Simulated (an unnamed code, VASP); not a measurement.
# One calculation of KNaBi2O6, two programs

```xyz
10
Lattice="4.2431 0.0000 0.0000 0.0000 4.2431 0.0000 0.0000 0.0000 8.4854" Properties=species:S:1:pos:R:3 pbc="T T T"
K     2.1215    2.1215    4.2427
Na    2.1215    2.1215    0.0000
Bi    0.0000    0.0000    6.3796
Bi    0.0000    0.0000    2.1058
O     2.1215    0.0000    6.4713
O     2.1215    0.0000    2.0141
O     0.0000    0.0000    4.2427
O     0.0000    0.0000    0.0000
O     0.0000    2.1215    6.4713
O     0.0000    2.1215    2.0141
```

Alike in both runs: functional PBE; k mesh 10 × 10 × 6; occupations gaussian, width 0.1 eV; no spin polarisation.

The unnamed code relaxed the structure, and its values are those at the end. VASP's run is a single point on that final structure, the one shown.

```csv
,VASP,unnamed code
version,VASP 6.6.1,unnamed code
potentials or method,"VASP PAW PBE potentials, release 64 (K_sv, Na_pv, Bi_d, O)","scalar-relativistic, plane waves, PAW"
plane-wave cutoff (eV),520,420
valence electrons in the cell,82,84
```

The unnamed code gave:

| Quantity | Value |
| --- | --- |
| gap on the k mesh at the Fermi level (eV) | none |
| pressure (GPa) | 0.0 |

Task: Estimate VASP's values.

Result: gap on the k mesh at the Fermi level (eV): none; pressure (GPa): 0.3.

A gap of «none» marks a metal or a gap that the smearing closes. With one functional, cell and mesh, what is left measures potentials, basis and numerics. VASP's potentials hold 82 valence electrons a cell and the unnamed code's 84, so a difference there can come from the potentials and not from the codes.

Neither program's run includes spin-orbit coupling.

Cost of the runs:

- unnamed code: 5.8 min of wall time on 1 thread of an Arm Neoverse V1, started by `dft run input.yaml --threads 1 --pin off --max-ram 2560MiB --backend cpu --events-out ev --progress --plain --runs-dir out`.

Each run was timed once on a host shared with other jobs, which can slow it. The unnamed code's time covers its whole relaxation, of 7 steps. The unnamed code was a development build. These times show the scale of the cost.
